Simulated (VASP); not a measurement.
# Ca (Im-3m) in VASP: a series of runs

Ca is run at these levels: LDA; tasks: single point, relaxation of cell and atoms.

Everything below comes from runs of VASP 6.6.1. Logs are shortened: lines on timing, memory, paths and dates and some standing lists are left out, and cuts for length are marked.

## 1. The cell of the first run

Symmetry: Im-3m, No. 229, cubic system. The conventional cell has a = 3.583 Å, b = 3.583 Å, c = 3.583 Å, α = 90.00°, β = 90.00°, γ = 90.00°. Ca (site symmetry m-3m) has 14 Ca at 3.10 to 3.58 Å within 4.1 Å.

This isn't the form of Ca at room conditions, which is fcc.

## 2. Single point, LDA

INCAR reads:

```
PREC = Accurate
ENCUT = 520
EDIFF = 1E-7
ISMEAR = -1
SIGMA = 0.08
LREAL = F
LASPH = T
NELM = 100
ALGO = Normal
ISIF = 2
LWAVE = F
LCHARG = T
LELF = T
LVHAR = T
NBANDS = 11
```

KPOINTS reads:

```
regular mesh
0
Gamma
  15 15 15
```

POSCAR reads:

```
Ca
1.0
   -1.7917109563      1.7917109563      1.7917109563
    1.7917109563     -1.7917109563      1.7917109563
    1.7917109563      1.7917109563     -1.7917109563
Ca
1
Direct
    0.0000000000      0.0000000000      0.0000000000
```

Potentials or basis: VASP PAW LDA potentials, release 64 (Ca_sv).

Started as:

```console
$ cat potpaw_LDA.64/Ca_sv/POTCAR > POTCAR
$ mpirun -np 1 vasp_std > vasp.out
```

OUTCAR:

```text
PREC = Accurate
   ENCUT = 520
   EDIFF = 1E-7
   ISMEAR = -1
   LREAL = F
   LASPH = T
   NELM = 100
   ISIF = 2

 ion  position               nearest neighbor table
   1  0.000  0.000  0.000-

  LATTYP: Found a body centered cubic cell.
 ALAT       =     3.5834219126

  Lattice vectors:

 A1 = (  -1.7917109563,   1.7917109563,   1.7917109563)
 A2 = (   1.7917109563,  -1.7917109563,   1.7917109563)
 A3 = (   1.7917109563,   1.7917109563,  -1.7917109563)

Analysis of symmetry for initial positions (statically):
=====================================================================
 Subroutine PRICEL returns:
 Original cell was already a primitive cell.

 Routine SETGRP: Setting up the symmetry group for a
 body centered cubic supercell.

 Subroutine GETGRP returns: Found 48 space group operations
 (whereof 48 operations were pure point group operations)
 out of a pool of 48 trial point group operations.

The static configuration has the point symmetry O_h .

Analysis of symmetry for dynamics (positions and initial velocities):
=====================================================================
 Subroutine PRICEL returns:
 Original cell was already a primitive cell.

 Routine SETGRP: Setting up the symmetry group for a
 body centered cubic supercell.

 Subroutine GETGRP returns: Found 48 space group operations
 (whereof 48 operations were pure point group operations)
 out of a pool of 48 trial point group operations.

The dynamic configuration has the point symmetry O_h .

 Subroutine INISYM returns: Found 48 space group operations
 (whereof 48 operations are pure point group operations),
 and found     1 'primitive' translations

----------------------------------------------------------------------------------------

                                     Primitive cell

  volume of cell :      23.0072

  direct lattice vectors                    reciprocal lattice vectors
    -1.791710956  1.791710956  1.791710956     0.000000000  0.279062869  0.279062869
     1.791710956 -1.791710956  1.791710956     0.279062869  0.000000000  0.279062869
     1.791710956  1.791710956 -1.791710956     0.279062869  0.279062869  0.000000000

  length of vectors
     3.103334409  3.103334409  3.103334409     0.394654494  0.394654494  0.394654494

  position of ions in fractional coordinates (direct lattice)
     0.000000000  0.000000000  0.000000000

  ion indices of the primitive-cell ions
   primitive index   ion index
                 1           1

----------------------------------------------------------------------------------------

 KPOINTS: regular mesh

Automatic generation of k-mesh.
 Grid dimensions read from file:
 generate k-points for:   15   15   15

 Generating k-lattice:

  Cartesian coordinates                     Fractional coordinates (reciprocal lattice)
     0.000000000  0.018604191  0.018604191     0.066666667  0.000000000  0.000000000
     0.018604191  0.000000000  0.018604191     0.000000000  0.066666667  0.000000000
     0.018604191  0.018604191  0.000000000     0.000000000  0.000000000  0.066666667

  Length of vectors
     0.026310300  0.026310300  0.026310300

  Shift w.r.t. Gamma in fractional coordinates (k-lattice)
     0.000000000  0.000000000  0.000000000

 Subroutine IBZKPT returns following result:
 ===========================================

 Found    120 irreducible k-points:

 Following reciprocal coordinates:
            Coordinates               Weight
  0.000000  0.000000  0.000000      1.000000
  0.066667  0.000000  0.000000     12.000000
  0.133333  0.000000  0.000000     12.000000
  0.200000  0.000000  0.000000     12.000000
  0.266667  0.000000  0.000000     12.000000
  0.333333  0.000000  0.000000     12.000000
[... 16 lines left out ...]
  0.333333  0.200000  0.000000     48.000000
  0.400000  0.200000  0.000000     24.000000
 [... further k-points ...]
   k-points           NKPTS =    120   k-points in BZ     NKDIM =    120   number of bands    NBANDS=     11
   number of dos      NEDOS =    301   number of ions     NIONS =      1
   total plane-waves  NPLWV =  13824
   dimension x,y,z NGX =    24 NGY =   24 NGZ =   24
   dimension x,y,z NGXF=    48 NGYF=   48 NGZF=   48
   ions per type =               1
   NGX,Y,Z   is equivalent  to a cutoff of  12.86, 12.86, 12.86 a.u.
   NGXF,Y,Z  is equivalent  to a cutoff of  25.71, 25.71, 25.71 a.u.
 SYSTEM =  unknown system
   PREC   = accura    normal or accurate (medium, high low for compatibility)
   ISTART =      0    job   : 0-new  1-cont  2-samecut
   ICHARG =      2    charge: 1-file 2-atom 10-const
   ISPIN  =      1    spin polarized calculation?
   LNONCOLLINEAR =      F non collinear calculations
   LSORBIT =      F    spin-orbit coupling
   LASPH  =      T    aspherical Exc in radial PAW
   ENCUT  =  520.0 eV  38.22 Ry    6.18 a.u.   5.77  5.77  5.77*2*pi/ulx,y,z
   NELM   =    100;   NELMIN=  2; NELMDL= -5     # of ELM steps
   EDIFF  = 0.1E-06   stopping-criterion for ELM
   LREAL  =      F    real-space projection
   EDIFFG = 0.1E-05   stopping-criterion for IOM
   NSW    =      0    number of steps for IOM
   IBRION =     -1    ionic relax: 0-MD 1-quasi-New 2-CG
   NFREE  =      0    steps in history (QN), initial steepest desc. (CG)
   ISIF   =      2    stress and relaxation
   ISYM   =      2    0-nonsym 1-usesym 2-fastsym
   POTIM  = 0.5000    time-step for ionic-motion
   TEBEG  =    0.0;   TEEND  =   0.0 temperature during run
   PSTRESS=    0.0 pullay stress
   NELECT =      10.0000    total number of electrons
   NUPDOWN=      -1.0000    fix difference up-down
   EMIN   =  10.00;   EMAX   =-10.00  energy-range for DOS
   EFERMI =   0.00;   METHOD = LEGACY
   ISMEAR =    -1;   SIGMA  =   0.08  broadening in eV -4-tet -1-fermi 0-gaus
   EFERMI_NEDOS =   21; number of points for ismear=-14 and -15
   IALGO  =     38    algorithm
   IMIX   =      4    mixing-type and parameters
     AMIX     =   0.40;   BMIX     =  1.00
     AMIX_MAG =   1.60;   BMIX_MAG =  1.00
  volume/ion in A,a.u.               =      23.01       155.26
  Fermi-wavevector in a.u.,A,eV,Ry     =   1.240091  2.343432 20.923388  1.537826
  Thomas-Fermi vector in A             =   2.374546
   LORBIT       =      0    0 simple, 1 ext, 2 COOP (PROOUT), +10 PAW based schemes
   GGA     = CA    functional components
   LHFCALC =     F    Hartree Fock is set to
   AEXX    =    0.0000 exact exchange contribution
   IVDW    =     0    specifies the selected vdW correction
   LEPSILON=     F    determine dielectric tensor
   LRPA    =     F    only Hartree local field effects (RPA)
 non-spin polarized calculation
  energy-cutoff  :      520.00
  volume of cell :       23.01
 maximum number of plane-waves:       638
   NGX = 11   NGY = 11   NGZ = 11

 number of electron      10.0000001 magnetization

 Free energy of the ion-electron system (eV)
  ---------------------------------------------------
  ext. energy  EPLUGINS =         0.00000000
  ---------------------------------------------------
  free energy    TOTEN  =        -1.54874727 eV

  energy without entropy =       -1.53285029  energy(sigma->0) =       -1.54079878

 E-fermi :   4.6741     XC(G=0): -10.1947

 val. band max:        4.6639650398   @ k =  -0.4000  -0.4000   0.2000
 cond. band min:       4.6750145564   @ k =   0.3333   0.2667   0.0000
 fundamental gap:      0.0110495165
 Fermi energy:         4.6741447071

 k-point     1 :       0.0000    0.0000    0.0000
  band No.  band energies     occupation
      1     -35.6446      2.00000
      2     -16.4457      2.00000
      3     -16.4457      2.00000
      4     -16.4457      2.00000
      5       0.0332      2.00000
      6       7.7605      0.00000
      7       7.7605      0.00000
      8       7.7605      0.00000
      9       9.7147      0.00000
     10       9.7147      0.00000
     11      18.6747      0.00000

 k-point     2 :       0.0667    0.0000    0.0000
  band No.  band energies     occupation
      1     -35.6358      2.00000
      2     -16.4953      2.00000
      3     -16.4596      2.00000
      4     -16.4464      2.00000
      5       0.1780      2.00000
      6       7.6603      0.00000
      7       7.7124      0.00000
      8       7.8859      0.00000
      9       9.5766      0.00000
     10       9.7147      0.00000
     11      18.7554      0.00000

 k-point     3 :       0.1333    0.0000    0.0000
  band No.  band energies     occupation
      1     -35.6110      2.00000
      2     -16.6332      2.00000
      3     -16.4985      2.00000
      4     -16.4481      2.00000
      5       0.5935      2.00000
      6       7.3933      0.00000
      7       7.4976      0.00000
      8       8.2546      0.00000
      9       9.3481      0.00000
     10       9.7258      0.00000
     11      18.8511      0.00000

 k-point     4 :       0.2000    0.0000    0.0000
  band No.  band energies     occupation
      1     -35.5743      2.00000
      2     -16.8303      2.00000
      3     -16.5552      2.00000
      4     -16.4508      2.00000
      5       1.2229      2.00000
      6       7.0363      0.00000
      7       7.0555      0.00000
      8       8.8427      0.00000
      9       9.3056      0.00000
     10       9.7723      0.00000
     11      18.5644      0.00000
[... 239 lines left out ...]
 k-point    22 :       0.2667    0.2000    0.0000
  band No.  band energies     occupation
      1     -35.4502      2.00000
      2     -17.2982      2.00000
      3     -16.8169      2.00000
      4     -16.5429      2.00000
      5       3.6862      1.99999
      6       5.6007      0.00002
      7       6.1968      0.00000
      8       9.4321      0.00000
      9      10.3466      0.00000
     10      11.6815      0.00000
     11      15.6762      0.00000

 k-point    23 :       0.3333    0.2000    0.0000
  band No.  band energies     occupation
      1     -35.4294      2.00000
      2     -17.3502      2.00000
      3     -16.8902      2.00000
      4     -16.5501      2.00000
      5       4.0895      1.99866
      6       5.6012      0.00002
      7       6.0192      0.00000
      8       9.6091      0.00000
      9      10.3769      0.00000
     10      12.4397      0.00000
     11      14.7938      0.00000

 k-point    24 :       0.4000    0.2000    0.0000
  band No.  band energies     occupation
      1     -35.4220      2.00000
      2     -17.3669      2.00000
      3     -16.9179      2.00000
      4     -16.5524      2.00000
      5       4.1933      1.99511
      6       5.8014      0.00000
      7       5.8180      0.00000
      8       9.6585      0.00000
      9      10.4235      0.00000
     10      12.7829      0.00000
     11      14.4149      0.00000

 [... further k-points ...]

------------------------ aborting loop because EDIFF is reached ----------------------------------------

  FORCE on cell =-STRESS in cart. coord.  units (eV):
  Direction    XX          YY          ZZ          XY          YZ          ZX
  --------------------------------------------------------------------------------------
  -------------------------------------------------------------------------------------
  Total        2.8826140      2.8826140      2.8826140      0.0000000      0.0000000     -0.0000000
  in kB      200.7396850    200.7396850    200.7396850      0.0000000      0.0000000     -0.0000000
  external PRESSURE =     200.7396850 kB  Pullay stress =       0.0000000 kB

 VOLUME and BASIS-vectors are now :
 -----------------------------------------------------------------------------
  energy-cutoff  :      520.00
  volume of cell :       23.01
      direct lattice vectors                 reciprocal lattice vectors
    -1.791710956  1.791710956  1.791710956     0.000000000  0.279062869  0.279062869
     1.791710956 -1.791710956  1.791710956     0.279062869  0.000000000  0.279062869
     1.791710956  1.791710956 -1.791710956     0.279062869  0.279062869  0.000000000

 POSITION                                       TOTAL-FORCE (eV/Angst)
 -----------------------------------------------------------------------------------
      0.00000      0.00000      0.00000        -0.000000     -0.000000      0.000000
 -----------------------------------------------------------------------------------
    total drift:                                0.000000      0.000000     -0.000000

  FREE ENERGIE OF THE ION-ELECTRON SYSTEM (eV)
  ---------------------------------------------------
  free  energy   TOTEN  =        -1.5487472673 eV

  energy  without entropy=       -1.5328502921  energy(sigma->0) =       -1.54079878
```

It took 30 s on 1 thread of Intel Xeon 8259CL, shared host; peak memory 0.15 GiB.

What came out:

* Free energy: -1.5487 eV
* Pressure: 20.1 GPa
* Band gap on the k mesh: zero (bands 5 and 6 overlap by 1.57 eV)

Caveat: the cell stands under pressure.

## 3. Single point, LDA

INCAR reads:

```
ALGO     = Normal         # electronic algorithm
EDIFF    = 1E-6           # SCF threshold, eV
ENCUT    = 520            # plane-wave cutoff, eV
GGA      = CA             # functional
ISIF     = 2              # what is computed and relaxed
ISMEAR   = -1             # smearing method
LASPH    = T              # aspherical terms in the spheres
LCHARG   = F              # write CHGCAR
LREAL    = F              # projectors in reciprocal space
LWAVE    = F              # write WAVECAR
NBANDS   = 11             # bands
NELM     = 60             # most SCF steps
PREC     = Accurate       # precision mode
SIGMA    = 0.08           # smearing width, eV
```

KPOINTS reads:

```
k-points
0
Gamma
  15 15 15
```

POSCAR is that of step 2.

Potentials or basis: VASP PAW LDA potentials, release 64 (Ca_sv).

Started as:

```console
$ cat potpaw_LDA.64/Ca_sv/POTCAR > POTCAR
$ mpirun -np 1 vasp_std > vasp.out
```

It took 22 s on 1 thread of Intel Xeon 8259CL, shared host; peak memory 0.15 GiB.

It converged, with:

* Free energy: -1.5487 eV
* Pressure: 20.0 GPa
* Band gap on the k mesh: zero (bands 5 and 6 overlap by 1.57 eV)

Levels at points of the mesh, in eV from the Fermi level:
```tsv
k point	band 1	band 2	band 3	band 4	band 5	band 6	band 7	band 8	band 9	band 10
(0.00, 0.00, 0.00)	-40.32	-21.12	-21.12	-21.12	-4.64	3.09	3.09	3.09	5.04	5.04
```

Caveat: the cell stands under pressure.

## 4. Relaxation of cell and atoms, LDA, target pressure 20 GPa, at which the enthalpy is minimised

INCAR reads:

```
SYSTEM = Ca
PREC = Accurate
ENCUT = 600
EDIFF = 1E-6
ISMEAR = -1
SIGMA = 0.08
LREAL = .FALSE.
LASPH = .TRUE.
NELM = 60
ALGO = Normal
ISIF = 3
LWAVE = .FALSE.
LCHARG = .FALSE.
GGA = CA
IBRION = 2
NSW = 32
EDIFFG = -0.005
PSTRESS = 200.0
```

KPOINTS reads:

```
regular mesh
0
G
  15 15 15
  0 0 0
```

POSCAR is that of step 3.

Started as:

```console
$ cat potpaw_LDA.64/Ca_sv/POTCAR > POTCAR
$ mpirun -np 1 vasp_std > vasp.out
```

It took 79 s on 1 thread of Intel Xeon 8259CL, shared host; peak memory 0.17 GiB.

The run converged. Its results:

| Item | Value |
| --- | --- |
| Free energy | -1.5534 eV |
| Relaxed volume | 23.04 Å³/atom |
| Relaxed cell | a = 3.105 Å, b = 3.105 Å, c = 3.105 Å, α = 109.47°, β = 109.47°, γ = 109.47° |
| Space group after relaxing (to 0.1 Å) | Im-3m (No. 229) |
| Energy change on relaxing (the run minimises the enthalpy) | -4.5 meV/atom |
| Ionic steps | 2 |
| Pressure after relaxing | 20.0 GPa |
| Band gap on the k mesh | zero (bands 5 and 6 overlap by 1.56 eV) |

Step by step:
```
step  energy change (eV)  largest force (eV/Å)  pressure (GPa)  volume (Å³)
   1              0.0000                0.0000           20.08        23.01
   2             -0.0045                0.0000           19.99        23.04
```

Final structure:
```
CELL_PARAMETERS angstrom
-1.79265 1.79265 1.79265
1.79265 -1.79265 1.79265
1.79265 1.79265 -1.79265
ATOMIC_POSITIONS crystal
Ca 0.00000 0.00000 0.00000
```

Levels at points of the mesh, in eV from the Fermi level:
| k point | band 3 | band 4 | band 5 | band 6 | band 7 | band 8 |
| --- | --- | --- | --- | --- | --- | --- |
| (0.00, 0.00, 0.00) | -21.12 | -21.12 | -4.64 | 3.08 | 3.08 | 3.08 |

Caveat: the cell is relaxed towards a set pressure, so the run minimises the enthalpy, not the energy.
